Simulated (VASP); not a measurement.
# CsGeBr3 (Pm-3m) in VASP: single point with LDA

Aim: the single point of CsGeBr3 with LDA.

All numbers are computed with VASP 6.6.1; they aren't measurements. Logs are shortened: lines on timing, memory, paths and dates and some standing lists are left out, and cuts for length are marked.

### Step 1. The cell of the first run

The structure is cubic, space group Pm-3m (No. 221). The conventional cell has a = 5.533 Å, b = 5.533 Å, c = 5.533 Å, α = 90.00°, β = 90.00°, γ = 90.00°. Within 5.1 Å of Cs (site symmetry m-3m) lie 12 Br at 3.91 Å and 8 Ge at 4.79 Å. Within 3.6 Å of Ge (site symmetry m-3m) lie 6 Br at 2.77 Å. Br (site symmetry 4/mmm) has 2 Ge at 2.77 Å within 3.6 Å.

### Step 2. Single point, LDA

File INCAR:

```
SYSTEM = CsGeBr3
PREC = Accurate
ENCUT = 500
EDIFF = 1E-6
ISMEAR = 0
SIGMA = 0.1
LREAL = .False.
LASPH = .True.
NELM = 120
ALGO = Normal
ISIF = 2
LWAVE = .False.
LCHARG = .True.
GGA = CA
LELF = .True.
LVHAR = .True.
NBANDS = 30
GGA_COMPAT = .False.
```

File KPOINTS:

```
regular mesh
0
Gamma
  4 4 4
  0 0 0
```

File POSCAR:

```
CsGeBr3
1.0
    5.5333271400      0.0000000000      0.0000000000
    0.0000000000      5.5333271400      0.0000000000
    0.0000000000      0.0000000000      5.5333271400
Cs Ge Br
1 1 3
Direct
    0.0000000000      0.0000000000      0.0000000000
    0.5000000000      0.5000000000      0.5000000000
    0.5000000000      0.5000000000      0.0000000000
    0.5000000000      0.0000000000      0.5000000000
    0.0000000000      0.5000000000      0.5000000000
```

Potentials or basis: VASP PAW LDA potentials, release 64 (Cs_sv, Ge_d, Br).

The run is started by

```bash
$ cat potpaw_LDA.64/Cs_sv/POTCAR potpaw_LDA.64/Ge_d/POTCAR potpaw_LDA.64/Br/POTCAR > POTCAR
$ mpirun -np 1 vasp_std > vasp.out
```

OUTCAR:

```text
SYSTEM = CsGeBr3
   PREC = Accurate
   ENCUT = 500
   EDIFF = 1E-6
   ISMEAR = 0
   LREAL = .False.
   LASPH = .True.
   NELM = 120
   ISIF = 2
   GGA = CA

 ion  position               nearest neighbor table
   1  0.000  0.000  0.000-
   2  0.500  0.500  0.500-   3 2.77   4 2.77   5 2.77   3 2.77   4 2.77   5 2.77
   3  0.500  0.500  0.000-   2 2.77   2 2.77
   4  0.500  0.000  0.500-   2 2.77   2 2.77
   5  0.000  0.500  0.500-   2 2.77   2 2.77

  LATTYP: Found a simple cubic cell.
 ALAT       =     5.5333271400

  Lattice vectors:

 A1 = (   5.5333271400,   0.0000000000,   0.0000000000)
 A2 = (   0.0000000000,   5.5333271400,   0.0000000000)
 A3 = (   0.0000000000,   0.0000000000,   5.5333271400)

Analysis of symmetry for initial positions (statically):
=====================================================================
 Subroutine PRICEL returns:
 Original cell was already a primitive cell.

 Routine SETGRP: Setting up the symmetry group for a
 simple cubic supercell.

 Subroutine GETGRP returns: Found 48 space group operations
 (whereof 48 operations were pure point group operations)
 out of a pool of 48 trial point group operations.

The static configuration has the point symmetry O_h .

Analysis of symmetry for dynamics (positions and initial velocities):
=====================================================================
 Subroutine PRICEL returns:
 Original cell was already a primitive cell.

 Routine SETGRP: Setting up the symmetry group for a
 simple cubic supercell.

 Subroutine GETGRP returns: Found 48 space group operations
 (whereof 48 operations were pure point group operations)
 out of a pool of 48 trial point group operations.

The dynamic configuration has the point symmetry O_h .

 Subroutine INISYM returns: Found 48 space group operations
 (whereof 48 operations are pure point group operations),
 and found     1 'primitive' translations

----------------------------------------------------------------------------------------

                                     Primitive cell

  volume of cell :     169.4178

  direct lattice vectors                    reciprocal lattice vectors
     5.533327140  0.000000000  0.000000000     0.180723094  0.000000000  0.000000000
     0.000000000  5.533327140  0.000000000     0.000000000  0.180723094  0.000000000
     0.000000000  0.000000000  5.533327140     0.000000000  0.000000000  0.180723094

  length of vectors
     5.533327140  5.533327140  5.533327140     0.180723094  0.180723094  0.180723094

  position of ions in fractional coordinates (direct lattice)
     0.000000000  0.000000000  0.000000000
     0.500000000  0.500000000  0.500000000
     0.500000000  0.500000000  0.000000000
     0.500000000  0.000000000  0.500000000
     0.000000000  0.500000000  0.500000000

  ion indices of the primitive-cell ions
   primitive index   ion index
                 1           1
                 2           2
                 3           3
                 4           4
                 5           5

----------------------------------------------------------------------------------------

 KPOINTS: regular mesh

Automatic generation of k-mesh.
 Grid dimensions read from file:
 generate k-points for:    4    4    4

 Generating k-lattice:

  Cartesian coordinates                     Fractional coordinates (reciprocal lattice)
     0.045180773  0.000000000  0.000000000     0.250000000  0.000000000  0.000000000
     0.000000000  0.045180773  0.000000000     0.000000000  0.250000000  0.000000000
     0.000000000  0.000000000  0.045180773     0.000000000  0.000000000  0.250000000

  Length of vectors
     0.045180773  0.045180773  0.045180773

  Shift w.r.t. Gamma in fractional coordinates (k-lattice)
     0.000000000  0.000000000  0.000000000

 Subroutine IBZKPT returns following result:
 ===========================================

 Found     10 irreducible k-points:

 Following reciprocal coordinates:
            Coordinates               Weight
  0.000000  0.000000  0.000000      1.000000
  0.250000  0.000000  0.000000      6.000000
  0.500000  0.000000  0.000000      3.000000
  0.250000  0.250000  0.000000     12.000000
  0.500000  0.250000  0.000000     12.000000
  0.500000  0.500000  0.000000      3.000000
  0.250000  0.250000  0.250000      8.000000
  0.500000  0.250000  0.250000     12.000000
  0.500000  0.500000  0.250000      6.000000
  0.500000  0.500000  0.500000      1.000000
   k-points           NKPTS =     10   k-points in BZ     NKDIM =     10   number of bands    NBANDS=     30
   number of dos      NEDOS =    301   number of ions     NIONS =      5
   total plane-waves  NPLWV =  64000
   dimension x,y,z NGX =    40 NGY =   40 NGZ =   40
   dimension x,y,z NGXF=    80 NGYF=   80 NGZF=   80
   ions per type =               1   1   3
   NGX,Y,Z   is equivalent  to a cutoff of  12.02, 12.02, 12.02 a.u.
   NGXF,Y,Z  is equivalent  to a cutoff of  24.04, 24.04, 24.04 a.u.
 SYSTEM =  CsGeBr3
   PREC   = accura    normal or accurate (medium, high low for compatibility)
   ISTART =      0    job   : 0-new  1-cont  2-samecut
   ICHARG =      2    charge: 1-file 2-atom 10-const
   ISPIN  =      1    spin polarized calculation?
   LNONCOLLINEAR =      F non collinear calculations
   LSORBIT =      F    spin-orbit coupling
   LASPH  =      T    aspherical Exc in radial PAW
   ENCUT  =  500.0 eV  36.75 Ry    6.06 a.u.  10.09 10.09 10.09*2*pi/ulx,y,z
   NELM   =    120;   NELMIN=  2; NELMDL= -5     # of ELM steps
   EDIFF  = 0.1E-05   stopping-criterion for ELM
   LREAL  =      F    real-space projection
   EDIFFG = 0.1E-04   stopping-criterion for IOM
   NSW    =      0    number of steps for IOM
   IBRION =     -1    ionic relax: 0-MD 1-quasi-New 2-CG
   NFREE  =      0    steps in history (QN), initial steepest desc. (CG)
   ISIF   =      2    stress and relaxation
   ISYM   =      2    0-nonsym 1-usesym 2-fastsym
   POTIM  = 0.5000    time-step for ionic-motion
   TEBEG  =    0.0;   TEEND  =   0.0 temperature during run
   PSTRESS=    0.0 pullay stress
   NELECT =      44.0000    total number of electrons
   NUPDOWN=      -1.0000    fix difference up-down
   EMIN   =  10.00;   EMAX   =-10.00  energy-range for DOS
   EFERMI =   0.00;   METHOD = LEGACY
   ISMEAR =     0;   SIGMA  =   0.10  broadening in eV -4-tet -1-fermi 0-gaus
   EFERMI_NEDOS =   21; number of points for ismear=-14 and -15
   IALGO  =     38    algorithm
   IMIX   =      4    mixing-type and parameters
     AMIX     =   0.40;   BMIX     =  1.00
     AMIX_MAG =   1.60;   BMIX_MAG =  1.00
  volume/ion in A,a.u.               =      33.88       228.66
  Fermi-wavevector in a.u.,A,eV,Ry     =   1.044494  1.973808 14.843523  1.090968
  Thomas-Fermi vector in A             =   2.179249
   LORBIT       =      0    0 simple, 1 ext, 2 COOP (PROOUT), +10 PAW based schemes
   GGA     = CA    functional components
   LHFCALC =     F    Hartree Fock is set to
   AEXX    =    0.0000 exact exchange contribution
   IVDW    =     0    specifies the selected vdW correction
   LEPSILON=     F    determine dielectric tensor
   LRPA    =     F    only Hartree local field effects (RPA)
 non-spin polarized calculation
 Gauss-broadening in eV      SIGMA  =   0.10
  energy-cutoff  :      500.00
  volume of cell :      169.42
 maximum number of plane-waves:      4337
   NGX = 21   NGY = 21   NGZ = 21

 number of electron      44.0000053 magnetization

 Free energy of the ion-electron system (eV)
  ---------------------------------------------------
  ext. energy  EPLUGINS =         0.00000000
  ---------------------------------------------------
  free energy    TOTEN  =       -18.07247000 eV

  energy without entropy =      -18.07246473  energy(sigma->0) =      -18.07246737

 E-fermi :   2.0069     XC(G=0):  -8.6340

 val. band max:        1.7650560275   @ k =   0.5000   0.5000   0.5000
 cond. band min:       2.2690831111   @ k =   0.5000   0.5000   0.5000
 fundamental gap:      0.5040270837
 Fermi energy:         2.0068798233

 k-point     1 :       0.0000    0.0000    0.0000
  band No.  band energies     occupation
      1     -23.6619      2.00000
      2     -23.6619      2.00000
      3     -23.6495      2.00000
      4     -23.6495      2.00000
      5     -23.6495      2.00000
      6     -19.5203      2.00000
[... 22 lines left out ...]
     29       7.0568      0.00000
     30       7.0568      0.00000

 k-point     2 :       0.2500    0.0000    0.0000
  band No.  band energies     occupation
      1     -23.6619      2.00000
      2     -23.6613      2.00000
      3     -23.6495      2.00000
      4     -23.6495      2.00000
      5     -23.6495      2.00000
      6     -19.5184      2.00000
[... 22 lines left out ...]
     29       6.5656      0.00000
     30       7.1346      0.00000

 k-point     3 :       0.5000    0.0000    0.0000
  band No.  band energies     occupation
      1     -23.6619      2.00000
      2     -23.6608      2.00000
      3     -23.6495      2.00000
      4     -23.6495      2.00000
      5     -23.6495      2.00000
      6     -19.5165      2.00000
[... 22 lines left out ...]
     29       6.9601      0.00000
     30       7.3288      0.00000

 k-point     4 :       0.2500    0.2500    0.0000
  band No.  band energies     occupation
      1     -23.6616      2.00000
      2     -23.6610      2.00000
      3     -23.6495      2.00000
      4     -23.6495      2.00000
      5     -23.6495      2.00000
      6     -19.5167      2.00000
[... 154 lines left out ...]
     29       7.3522      0.00000
     30       7.5369      0.00000

 k-point     9 :       0.5000    0.5000    0.2500
  band No.  band energies     occupation
      1     -23.6607      2.00000
      2     -23.6602      2.00000
      3     -23.6496      2.00000
      4     -23.6496      2.00000
      5     -23.6496      2.00000
      6     -19.5123      2.00000
[... 22 lines left out ...]
     29       7.0131      0.00000
     30       7.7034      0.00000

 k-point    10 :       0.5000    0.5000    0.5000
  band No.  band energies     occupation
      1     -23.6602      2.00000
      2     -23.6602      2.00000
      3     -23.6496      2.00000
      4     -23.6496      2.00000
      5     -23.6496      2.00000
      6     -19.5112      2.00000
[... 22 lines left out ...]
     29       6.5973      0.00000
     30       8.2299      0.00000

------------------------ aborting loop because EDIFF is reached ----------------------------------------

  FORCE on cell =-STRESS in cart. coord.  units (eV):
  Direction    XX          YY          ZZ          XY          YZ          ZX
  --------------------------------------------------------------------------------------
  -------------------------------------------------------------------------------------
  Total       -1.9705021     -1.9705021     -1.9705021      0.0000000      0.0000000      0.0000000
  in kB      -18.6349594    -18.6349594    -18.6349594      0.0000000      0.0000000      0.0000000
  external PRESSURE =     -18.6349594 kB  Pullay stress =       0.0000000 kB

 VOLUME and BASIS-vectors are now :
 -----------------------------------------------------------------------------
  energy-cutoff  :      500.00
  volume of cell :      169.42
      direct lattice vectors                 reciprocal lattice vectors
     5.533327140  0.000000000  0.000000000     0.180723094  0.000000000  0.000000000
     0.000000000  5.533327140  0.000000000     0.000000000  0.180723094  0.000000000
     0.000000000  0.000000000  5.533327140     0.000000000  0.000000000  0.180723094

 POSITION                                       TOTAL-FORCE (eV/Angst)
 -----------------------------------------------------------------------------------
      0.00000      0.00000      0.00000         0.000000      0.000000      0.000000
      2.76666      2.76666      2.76666         0.000000      0.000000      0.000000
      2.76666      2.76666      0.00000         0.000000      0.000000      0.000000
      2.76666      0.00000      2.76666         0.000000      0.000000      0.000000
      0.00000      2.76666      2.76666         0.000000      0.000000      0.000000
 -----------------------------------------------------------------------------------
    total drift:                               -0.000000      0.000000     -0.000000

  FREE ENERGIE OF THE ION-ELECTRON SYSTEM (eV)
  ---------------------------------------------------
  free  energy   TOTEN  =       -18.0724700036 eV

  energy  without entropy=      -18.0724647269  energy(sigma->0) =      -18.07246737
```

It took 65 s on 1 thread of Intel Xeon 8481C, shared host; peak memory 0.22 GiB.

What came out:

```
Free energy            : -18.0725 eV
Pressure               : -1.9 GPa
Band gap on the k mesh : 0.50 eV
```

Caveat: spin-orbit coupling is left out, which moves the levels of the heavy elements. A k mesh can miss the band edges.
